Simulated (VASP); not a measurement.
# LiNbO3 (R3c) in VASP: notebook

Runs on LiNbO3. Level: PBE. Tasks: single point.

Everything below comes from runs of VASP 6.6.1. Logs are shortened: lines on timing, memory, paths and dates and some standing lists are left out, and cuts for length are marked.

## (1) The cell of the first run

The structure is trigonal, space group R3c (No. 161). Conventional cell: a = 4.999 Å, b = 4.999 Å, c = 14.626 Å, α = 90.00°, β = 90.00°, γ = 120.00°. Li (site symmetry 3) has 6 O at 2.03 to 2.28 Å within 2.7 Å. Nb (site symmetry 3) has 6 O at 1.85 to 2.16 Å within 2.5 Å. Within 2.5 Å of O (site symmetry 1) lie 2 Nb at 1.85 to 2.16 Å and 2 Li at 2.03 to 2.28 Å.

## (2) Single point, PBE (10.55 Å³/atom)

The input, INCAR:

```
SYSTEM = LiNbO3
PREC     = Accurate       ! precision mode
ENCUT    = 520            ! plane-wave cutoff, eV
EDIFF    = 1E-6           ! SCF threshold, eV
ISMEAR   = 0              ! smearing method
SIGMA    = 0.05           ! smearing width, eV
LREAL    = .False.        ! projectors in reciprocal space
LASPH    = .True.         ! aspherical terms in the spheres
NELM     = 60             ! most SCF steps
ALGO     = Normal         ! electronic algorithm
ISIF     = 2              ! what is computed and relaxed
LWAVE    = .False.        ! write WAVECAR
LCHARG   = .False.        ! write CHGCAR
GGA      = PE             ! functional
NBANDS   = 45             ! bands
```

The input, KPOINTS:

```
Automatic mesh
0
Gamma
  6 6 6
  0 0 0
```

The input, POSCAR:

```
LiNbO3
1.0
    2.4993737575      1.4430141117      4.8752784513
   -2.4993737575      1.4430141117      4.8752784513
    0.0000000000     -2.8860282234      4.8752784514
Li Nb O
2 2 6
Direct
    0.2815913687      0.2815913687      0.2815913687
    0.7815913687      0.7815913687      0.7815913687
    0.0004900497      0.0004900497      0.0004900497
    0.5004900497      0.5004900497      0.5004900497
    0.1104619503      0.3580262714      0.7211003599
    0.7211003599      0.1104619503      0.3580262714
    0.3580262714      0.7211003599      0.1104619503
    0.2211003599      0.8580262714      0.6104619503
    0.8580262714      0.6104619503      0.2211003599
    0.6104619503      0.2211003599      0.8580262714
```

Potentials or basis: VASP PAW PBE potentials, release 64 (Li_sv, Nb_sv, O).

Started as:

```bash
cat potpaw_PBE.64/Li_sv/POTCAR potpaw_PBE.64/Nb_sv/POTCAR potpaw_PBE.64/O/POTCAR > POTCAR
mpirun -np 1 vasp_std > vasp.out
```

OUTCAR:

```text
SYSTEM = LiNbO3
   PREC = Accurate
   ENCUT = 520
   EDIFF = 1E-6
   ISMEAR = 0
   LREAL = .False.
   LASPH = .True.
   NELM = 60
   ISIF = 2
   GGA = PE

 ion  position               nearest neighbor table
   1  0.282  0.282  0.282-   8 2.03   9 2.03  10 2.03   7 2.28   6 2.28   5 2.28
   2  0.782  0.782  0.782-   7 2.03   5 2.03   6 2.03   8 2.28  10 2.28   9 2.28
   3  0.000  0.000  0.000-   5 1.85   7 1.85   6 1.85   9 2.16  10 2.16   8 2.16
   4  0.500  0.500  0.500-   9 1.85   8 1.85  10 1.85   5 2.16   6 2.16   7 2.16
   5  0.110  0.358  0.721-   3 1.85   2 2.03   4 2.16   1 2.28
   6  0.721  0.110  0.358-   3 1.85   2 2.03   4 2.16   1 2.28
   7  0.358  0.721  0.110-   3 1.85   2 2.03   4 2.16   1 2.28
   8  0.221  0.858  0.610-   4 1.85   1 2.03   3 2.16   2 2.28
   9  0.858  0.610  0.221-   4 1.85   1 2.03   3 2.16   2 2.28
  10  0.610  0.221  0.858-   4 1.85   1 2.03   3 2.16   2 2.28

  LATTYP: Found a trigonal (rhomboedric) cell.
 ALAT       =     5.6654654605
 COS(alpha) =     0.6107566386

  Lattice vectors:

 A1 = (   2.4993737575,   1.4430141117,   4.8752784513)
 A2 = (  -2.4993737575,   1.4430141117,   4.8752784513)
 A3 = (   0.0000000000,  -2.8860282234,   4.8752784514)

Analysis of symmetry for initial positions (statically):
=====================================================================
 Subroutine PRICEL returns:
 Original cell was already a primitive cell.

 Routine SETGRP: Setting up the symmetry group for a
 trigonal (rhombohedral) supercell.

 Subroutine GETGRP returns: Found  6 space group operations
 (whereof  3 operations were pure point group operations)
 out of a pool of 12 trial point group operations.

The static configuration has the point symmetry C_3 .
 The point group associated with its full space group is C_3v.

Analysis of symmetry for dynamics (positions and initial velocities):
=====================================================================
 Subroutine PRICEL returns:
 Original cell was already a primitive cell.

 Routine SETGRP: Setting up the symmetry group for a
 trigonal (rhombohedral) supercell.

 Subroutine GETGRP returns: Found  6 space group operations
 (whereof  3 operations were pure point group operations)
 out of a pool of 12 trial point group operations.

The dynamic configuration has the point symmetry C_3 .
 The point group associated with its full space group is C_3v.

 Subroutine INISYM returns: Found  6 space group operations
 (whereof  3 operations are pure point group operations),
 and found     1 'primitive' translations

----------------------------------------------------------------------------------------

                                     Primitive cell

  volume of cell :     105.5000

  direct lattice vectors                    reciprocal lattice vectors
     2.499373757  1.443014112  4.875278451     0.200050112  0.115498986  0.068372163
    -2.499373757  1.443014112  4.875278451    -0.200050112  0.115498986  0.068372163
     0.000000000 -2.886028223  4.875278451     0.000000000 -0.230997972  0.068372163

  length of vectors
     5.665465460  5.665465460  5.665465461     0.240904163  0.240904163  0.240904163

  position of ions in fractional coordinates (direct lattice)
     0.281591369  0.281591369  0.281591369
     0.781591369  0.781591369  0.781591369
     0.000490050  0.000490050  0.000490050
     0.500490050  0.500490050  0.500490050
     0.110461950  0.358026271  0.721100360
     0.721100360  0.110461950  0.358026271
     0.358026271  0.721100360  0.110461950
     0.221100360  0.858026271  0.610461950
     0.858026271  0.610461950  0.221100360
     0.610461950  0.221100360  0.858026271

  ion indices of the primitive-cell ions
   primitive index   ion index
                 1           1
                 2           2
                 3           3
                 4           4
                 5           5
                 6           6
                 7           7
                 8           8
                 9           9
                10          10

----------------------------------------------------------------------------------------

 KPOINTS: Automatic mesh

Automatic generation of k-mesh.
 Grid dimensions read from file:
 generate k-points for:    6    6    6

 Generating k-lattice:

  Cartesian coordinates                     Fractional coordinates (reciprocal lattice)
     0.033341685  0.019249831  0.011395361     0.166666667  0.000000000  0.000000000
    -0.033341685  0.019249831  0.011395361     0.000000000  0.166666667  0.000000000
     0.000000000 -0.038499662  0.011395361     0.000000000  0.000000000  0.166666667

  Length of vectors
     0.040150694  0.040150694  0.040150694

  Shift w.r.t. Gamma in fractional coordinates (k-lattice)
     0.000000000  0.000000000  0.000000000

 Subroutine IBZKPT returns following result:
 ===========================================

 Found     32 irreducible k-points:

 Following reciprocal coordinates:
            Coordinates               Weight
  0.000000  0.000000  0.000000      1.000000
  0.166667 -0.000000  0.000000      6.000000
  0.333333 -0.000000  0.000000      6.000000
  0.500000  0.000000  0.000000      3.000000
  0.166667  0.166667 -0.000000      6.000000
  0.333333  0.166667  0.000000     12.000000
[... 16 lines left out ...]
  0.500000  0.500000  0.166667      6.000000
 -0.333333  0.500000  0.166667     12.000000
 [... further k-points ...]
   k-points           NKPTS =     32   k-points in BZ     NKDIM =     32   number of bands    NBANDS=     45
   number of dos      NEDOS =    301   number of ions     NIONS =     10
   total plane-waves  NPLWV =  74088
   dimension x,y,z NGX =    42 NGY =   42 NGZ =   42
   dimension x,y,z NGXF=    84 NGYF=   84 NGZF=   84
   ions per type =               2   2   6
   NGX,Y,Z   is equivalent  to a cutoff of  12.32, 12.32, 12.32 a.u.
   NGXF,Y,Z  is equivalent  to a cutoff of  24.65, 24.65, 24.65 a.u.
 SYSTEM =  LiNbO3
   PREC   = accura    normal or accurate (medium, high low for compatibility)
   ISTART =      0    job   : 0-new  1-cont  2-samecut
   ICHARG =      2    charge: 1-file 2-atom 10-const
   ISPIN  =      1    spin polarized calculation?
   LNONCOLLINEAR =      F non collinear calculations
   LSORBIT =      F    spin-orbit coupling
   LASPH  =      T    aspherical Exc in radial PAW
   ENCUT  =  520.0 eV  38.22 Ry    6.18 a.u.  10.53 10.53 10.53*2*pi/ulx,y,z
   NELM   =     60;   NELMIN=  2; NELMDL= -5     # of ELM steps
   EDIFF  = 0.1E-05   stopping-criterion for ELM
   LREAL  =      F    real-space projection
   EDIFFG = 0.1E-04   stopping-criterion for IOM
   NSW    =      0    number of steps for IOM
   IBRION =     -1    ionic relax: 0-MD 1-quasi-New 2-CG
   NFREE  =      0    steps in history (QN), initial steepest desc. (CG)
   ISIF   =      2    stress and relaxation
   ISYM   =      2    0-nonsym 1-usesym 2-fastsym
   POTIM  = 0.5000    time-step for ionic-motion
   TEBEG  =    0.0;   TEEND  =   0.0 temperature during run
   PSTRESS=    0.0 pullay stress
   NELECT =      68.0000    total number of electrons
   NUPDOWN=      -1.0000    fix difference up-down
   EMIN   =  10.00;   EMAX   =-10.00  energy-range for DOS
   EFERMI =   0.00;   METHOD = LEGACY
   ISMEAR =     0;   SIGMA  =   0.05  broadening in eV -4-tet -1-fermi 0-gaus
   EFERMI_NEDOS =   21; number of points for ismear=-14 and -15
   IALGO  =     38    algorithm
   IMIX   =      4    mixing-type and parameters
     AMIX     =   0.40;   BMIX     =  1.00
     AMIX_MAG =   1.60;   BMIX_MAG =  1.00
  volume/ion in A,a.u.               =      10.55        71.19
  Fermi-wavevector in a.u.,A,eV,Ry     =   1.414144  2.672345 27.208977  1.999803
  Thomas-Fermi vector in A             =   2.535717
   LORBIT       =      0    0 simple, 1 ext, 2 COOP (PROOUT), +10 PAW based schemes
   GGA     = PE    functional components
   LHFCALC =     F    Hartree Fock is set to
   AEXX    =    0.0000 exact exchange contribution
   IVDW    =     0    specifies the selected vdW correction
   LEPSILON=     F    determine dielectric tensor
   LRPA    =     F    only Hartree local field effects (RPA)
 non-spin polarized calculation
 Gauss-broadening in eV      SIGMA  =   0.05
  energy-cutoff  :      520.00
  volume of cell :      105.50
 maximum number of plane-waves:      2858
   NGX = 21   NGY = 21   NGZ = 21

 number of electron      68.0000002 magnetization

 Free energy of the ion-electron system (eV)
  ---------------------------------------------------
  ext. energy  EPLUGINS =         0.00000000
  ---------------------------------------------------
  free energy    TOTEN  =       -79.69374649 eV

  energy without entropy =      -79.69374649  energy(sigma->0) =      -79.69374649

 E-fermi :   4.0048     XC(G=0): -10.8205

 val. band max:        3.6752945277   @ k =   0.0000   0.0000   0.0000
 cond. band min:       7.3209822606   @ k =   0.1667   0.1667  -0.0000
 fundamental gap:      3.6456877329
 Fermi energy:         4.0048271882

 k-point     1 :       0.0000    0.0000    0.0000
  band No.  band energies     occupation
      1     -50.4381      2.00000
      2     -50.4231      2.00000
      3     -38.9794      2.00000
      4     -38.9770      2.00000
      5     -26.8004      2.00000
      6     -26.8004      2.00000
[... 37 lines left out ...]
     44      13.6574      0.00000
     45      13.6678      0.00000

 k-point     2 :       0.1667   -0.0000    0.0000
  band No.  band energies     occupation
      1     -50.4371      2.00000
      2     -50.4241      2.00000
      3     -38.9793      2.00000
      4     -38.9771      2.00000
      5     -26.7929      2.00000
      6     -26.7913      2.00000
[... 1048 lines left out ...]
 k-point    24 :      -0.3333    0.5000    0.1667
  band No.  band energies     occupation
      1     -50.4318      2.00000
      2     -50.4293      2.00000
      3     -38.9785      2.00000
      4     -38.9780      2.00000
      5     -26.8031      2.00000
      6     -26.8013      2.00000
[... 37 lines left out ...]
     44      13.2328      0.00000
     45      14.2626      0.00000

 [... further k-points ...]

------------------------ aborting loop because EDIFF is reached ----------------------------------------

  FORCE on cell =-STRESS in cart. coord.  units (eV):
  Direction    XX          YY          ZZ          XY          YZ          ZX
  --------------------------------------------------------------------------------------
  -------------------------------------------------------------------------------------
  Total        8.6718628      8.6718628     -0.9387667      0.0000000     -0.0000000      0.0000000
  in kB      131.6953742    131.6953742    -14.2565943      0.0000000     -0.0000000      0.0000000
  external PRESSURE =      83.0447180 kB  Pullay stress =       0.0000000 kB

 VOLUME and BASIS-vectors are now :
 -----------------------------------------------------------------------------
  energy-cutoff  :      520.00
  volume of cell :      105.50
      direct lattice vectors                 reciprocal lattice vectors
     2.499373757  1.443014112  4.875278451     0.200050112  0.115498986  0.068372163
    -2.499373757  1.443014112  4.875278451    -0.200050112  0.115498986  0.068372163
     0.000000000 -2.886028223  4.875278451     0.000000000 -0.230997972  0.068372163

 POSITION                                       TOTAL-FORCE (eV/Angst)
 -----------------------------------------------------------------------------------
      0.00000      0.00000      4.11851         0.000000      0.000000      0.079606
      0.00000      0.00000     11.43143         0.000000      0.000000      0.079606
      0.00000      0.00000      0.00717         0.000000      0.000000     -0.609335
      0.00000      0.00000      7.32009         0.000000      0.000000     -0.609335
     -0.61876     -1.40508      5.79958        -0.515733      0.480914      0.176576
      1.52621      0.16668      5.79958        -0.158617     -0.687095      0.176576
     -0.90746      1.23840      5.79958         0.674350      0.206181      0.176576
     -1.59192     -0.20462      8.23721        -0.674350      0.206181      0.176576
      0.61876      1.48095      8.23721         0.515733      0.480914      0.176576
      0.97316     -1.27633      8.23721         0.158617     -0.687095      0.176576
 -----------------------------------------------------------------------------------
    total drift:                                0.000000     -0.000000      0.000723

  FREE ENERGIE OF THE ION-ELECTRON SYSTEM (eV)
  ---------------------------------------------------
  free  energy   TOTEN  =       -79.6937464934 eV

  energy  without entropy=      -79.6937464934  energy(sigma->0) =      -79.69374649
```

Run time: 2 min. Hardware: 1 thread of Intel Xeon 6975P-C (Granite Rapids), shared host; peak memory 0.31 GiB.

Results:

| Item | Value |
| --- | --- |
| Free energy | -79.6937 eV |
| Largest force | 0.727 eV/Å |
| Band gap on the k mesh | 3.65 eV (least direct gap 3.65 eV) |

Forces in eV/Å, atoms in the order of the input:
```
Li   0.000  0.000  0.080
Li   0.000  0.000  0.080
Nb   0.000  0.000 -0.609
Nb   0.000  0.000 -0.609
O   -0.516  0.481  0.177
O   -0.159 -0.687  0.177
O    0.674  0.206  0.177
O   -0.674  0.206  0.177
O    0.516  0.481  0.177
O    0.159 -0.687  0.177
```

Caveat: the cutoff is under 1.25 times the usual one of these potentials, so pressure, stress and relaxed cells hold a basis-set (Pulay) error.

## (3) Single point, PBE (10.55 Å³/atom)

The input, INCAR:

```
PREC     = Accurate       # precision mode
ENCUT    = 520            # plane-wave cutoff, eV
EDIFF    = 1E-6           # SCF threshold, eV
ISMEAR   = 0              # smearing method
SIGMA    = 0.05           # smearing width, eV
LREAL    = F              # projectors in reciprocal space
LASPH    = T              # aspherical terms in the spheres
NELM     = 100            # most SCF steps
ALGO     = Normal         # electronic algorithm
ISIF     = 2              # what is computed and relaxed
LWAVE    = F              # write WAVECAR
LCHARG   = T              # write CHGCAR
GGA      = PE             # functional
LELF     = T              # ELF
LVHAR    = T            
NBANDS   = 45             # bands
```

The input, KPOINTS:

```
Automatic mesh
0
Gamma
  6 6 6
```

Changes to POSCAR since step 2:

```diff
@@ -2,5 +2,5 @@
 1.0
-    2.4993737575      1.4430141117      4.8752784513
-   -2.4993737575      1.4430141117      4.8752784513
-    0.0000000000     -2.8860282234      4.8752784514
+    2.6085453478      1.5060443588      4.4757421077
+   -2.6085453478      1.5060443588      4.4757421077
+    0.0000000000     -3.0120887175      4.4757421078
 Li Nb O
```

Potentials or basis: VASP PAW PBE potentials, release 64 (Li_sv, Nb_sv, O).

Started as:

```bash
cat potpaw_PBE.64/Li_sv/POTCAR potpaw_PBE.64/Nb_sv/POTCAR potpaw_PBE.64/O/POTCAR > POTCAR
mpirun -np 1 vasp_std > vasp.out
```

It took 89 s on 1 thread of Intel Xeon 6975P-C (Granite Rapids), shared host; peak memory 0.3 GiB.

Results (log left out):

```
Free energy            : -79.9079 eV
Largest force          : 0.285 eV/Å
Band gap on the k mesh : 3.64 eV (least direct gap 3.72 eV)
```

Forces on the atoms (eV/Å):
```
Li   0.000  0.000 -0.083
Li   0.000  0.000 -0.083
Nb   0.000  0.000 -0.189
Nb   0.000  0.000 -0.189
O   -0.126  0.239  0.091
O   -0.144 -0.228  0.091
O    0.270 -0.011  0.091
O   -0.270 -0.011  0.091
O    0.126  0.239  0.091
O    0.144 -0.228  0.091
```

Levels at points of the mesh, in eV from the valence-band top:
```
           k point  band 32  band 33  band 34  band 35  band 36  band 37
(0.00, 0.00, 0.00)    -0.45    -0.02    -0.02     3.70     3.70     3.99
(0.50, 0.00, 0.00)    -0.25    -0.17    -0.17     3.96     3.96     4.76
(0.50, 0.50, 0.00)    -0.59    -0.48    -0.21     3.74     4.21     4.69
(0.50, 0.50, 0.50)    -0.36    -0.36    -0.36     4.58     4.58     4.91
```

Caveat: the cutoff is under 1.25 times the usual one of these potentials, so pressure, stress and relaxed cells hold a basis-set (Pulay) error.

## (4) Single point, PBE (10.55 Å³/atom)

The input, INCAR:

```
SYSTEM = LiNbO3
  ALGO = Normal
  EDIFF = 1E-7
  ENCUT = 520
  GGA = PE
  ISIF = 2
  ISMEAR = 0
  LASPH = .TRUE.
  LCHARG = .FALSE.
  LREAL = .FALSE.
  LWAVE = .FALSE.
  NBANDS = 45
  NELM = 60
  PREC = Accurate
  SIGMA = 0.05
```

The input, KPOINTS:

```
k-points
0
G
  6 6 6
  0 0 0
```

Changes to POSCAR since step 3:

```diff
@@ -2,5 +2,5 @@
 1.0
-    2.6085453478      1.5060443588      4.4757421077
-   -2.6085453478      1.5060443588      4.4757421077
-    0.0000000000     -3.0120887175      4.4757421078
+    2.5533623201      1.4741844229      4.6712912526
+   -2.5533623201      1.4741844229      4.6712912526
+    0.0000000000     -2.9483688457      4.6712912526
 Li Nb O
```

Started as:

```bash
cat potpaw_PBE.64/Li_sv/POTCAR potpaw_PBE.64/Nb_sv/POTCAR potpaw_PBE.64/O/POTCAR > POTCAR
mpirun -np 1 vasp_std > vasp.out
```

It took 2.1 min on 1 thread of Intel Xeon 6975P-C (Granite Rapids), shared host; peak memory 0.31 GiB.

Results (log left out):

- Free energy: -79.9524 eV
- Largest force: 0.512 eV/Å
- Band gap on the k mesh: 3.72 eV (least direct gap 3.73 eV)

Forces on the atoms (eV/Å):
```
Li   0.000  0.000  0.027
Li   0.000  0.000  0.027
Nb   0.000  0.000 -0.455
Nb   0.000  0.000 -0.455
O   -0.327  0.367  0.143
O   -0.154 -0.467  0.143
O    0.482  0.100  0.143
O   -0.482  0.100  0.143
O    0.327  0.367  0.143
O    0.154 -0.467  0.143
```

Levels at points of the mesh, in eV from the valence-band top:
| k point | band 32 | band 33 | band 34 | band 35 | band 36 | band 37 |
| --- | --- | --- | --- | --- | --- | --- |
| (0.00, 0.00, 0.00) | -0.50 | 0.00 | 0.00 | 3.73 | 3.73 | 4.27 |
| (0.50, 0.00, 0.00) | -0.32 | -0.22 | -0.22 | 3.99 | 3.99 | 4.85 |
| (0.50, 0.50, 0.00) | -0.63 | -0.48 | -0.19 | 3.82 | 4.27 | 4.71 |
| (0.50, 0.50, 0.50) | -0.31 | -0.31 | -0.31 | 4.80 | 4.80 | 4.97 |

Caveat: the cutoff is under 1.25 times the usual one of these potentials, so pressure, stress and relaxed cells hold a basis-set (Pulay) error. As with any semilocal functional, this PBE gap is likely too small.

(Part 1 of 2 ends here.)
